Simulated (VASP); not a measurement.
Ti3N3O, 7 atoms in the cell. The cell holds a slab with vacuum, 7 atoms: a = 3.003 Å, b = 3.003 Å, c = 21.554 Å, α = 90.00°, β = 90.00°, γ = 120.00°. 

```yaml
Program: VASP 6.6.1
Task: relaxation of the atoms
Functional: PBE
Potentials_or_basis: VASP PAW PBE potentials, release 64 (N, Ti_sv, O)
Cutoff: 520 eV
k_mesh: 9 × 9 × 1
Occupations: gaussian, width 0.1 eV
Spin: no spin polarisation
Dipole_correction: yes
Atoms_held_fixed_from_0: "[0, 1, 2, 3, 4]"
Further_INCAR_settings: ALGO = Normal; EDIFF = 1e-06; IBRION = 2; EDIFFG = -0.025; NSW = 50
Atoms_held_along_some_axes_from_0: atom 6 along a and b
```

Potentials or basis: VASP PAW PBE potentials, release 64 (N, Ti_sv, O).

Run with:

```bash
$ cat potpaw_PBE.64/N/POTCAR potpaw_PBE.64/Ti_sv/POTCAR potpaw_PBE.64/O/POTCAR > POTCAR
$ mpirun -np 4 vasp_std > vasp.out
```

Hardware: 4 MPI ranks on Intel(R) Xeon(R) Platinum 8259CL CPU @ 2.50GHz (Skylake/Cascade Lake), with other jobs on the host.

Q: How long does it take, and how much memory?

A: It took 19 min on 4 MPI ranks on Intel(R) Xeon(R) Platinum 8259CL CPU @ 2.50GHz (Skylake/Cascade Lake), with other jobs on the host, peak memory 0.44 GiB a rank. Counts: scf iterations 192, k points 41, ion steps 13.
